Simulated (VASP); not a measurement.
SiO2:

```xyz
6
Lattice="4.2365 0.0000 0.0000 0.0000 4.2365 0.0000 0.0000 0.0000 2.6904" Properties=species:S:1:pos:R:3 pbc="T T T"
Si    2.1183    2.1183    1.3452
Si    0.0000    0.0000    0.0000
O     0.8177    3.4189    1.3452
O     3.4189    0.8177    1.3452
O     1.3006    1.3006    0.0000
O     2.9359    2.9359    0.0000
```

```yaml
Program: VASP 6.6.1
Task: relaxation of cell and atoms
Functional: PBEsol
Potentials_or_basis: VASP PAW PBE potentials, release 64 (Si, O)
Cutoff: 600 eV
k_mesh: 6 × 6 × 8
Occupations: fermi-dirac, width 0.02 eV
Spin: no spin polarisation
```

At the start: pressure -6.3 GPa; volume 8.05 Å³/atom.

Question: How do energy, volume and symmetry change on relaxing?

Answer: Over 7 steps the energy falls by 4.0 meV/atom and the volume is 7.86 Å³/atom (-2.4 %); space group P4_2/mnm (No. 136, to 0.1 Å) before and after.

Step by step:
```
step  energy change (eV)  largest force (eV/Å)  pressure (GPa)  volume (Å³)
   1              0.0000                0.0088           -6.31        48.29
   2              0.0082                0.3485            8.30        46.11
   3             -0.0206                0.1618            0.06        47.27
   4             -0.0240                0.0180            0.07        47.14
   5             -0.0240                0.0277            0.07        47.13
   6             -0.0242                0.0065           -0.06        47.14
   7             -0.0242                0.0003           -0.03        47.14
```

Final structure:
```cif
data_structure
_symmetry_space_group_name_H-M 'P 1'
_symmetry_Int_Tables_number 1
_cell_length_a 4.1919
_cell_length_b 4.1919
_cell_length_c 2.6826
_cell_angle_alpha 90.000
_cell_angle_beta 90.000
_cell_angle_gamma 90.000
_cell_volume 47.14
loop_
_atom_site_label
_atom_site_type_symbol
_atom_site_fract_x
_atom_site_fract_y
_atom_site_fract_z
_atom_site_occupancy
Si1 Si 0.50000 0.50000 0.50000 1
Si2 Si 0.00000 0.00000 0.00000 1
O1 O 0.19418 0.80582 0.50000 1
O2 O 0.80582 0.19418 0.50000 1
O3 O 0.30582 0.30582 0.00000 1
O4 O 0.69418 0.69418 0.00000 1
```

Caveat: the PAW data sets were made with another functional, which shifts forces and pressure a little.

Time and hardware: the PBEsol cell relaxation behind this (6 atoms in its input) took 63 s of wall time on one MPI rank of Intel Xeon 6975P-C (Granite Rapids). The command was `mpirun -np 1 vasp_std > vasp.out`. The host was shared with other jobs.
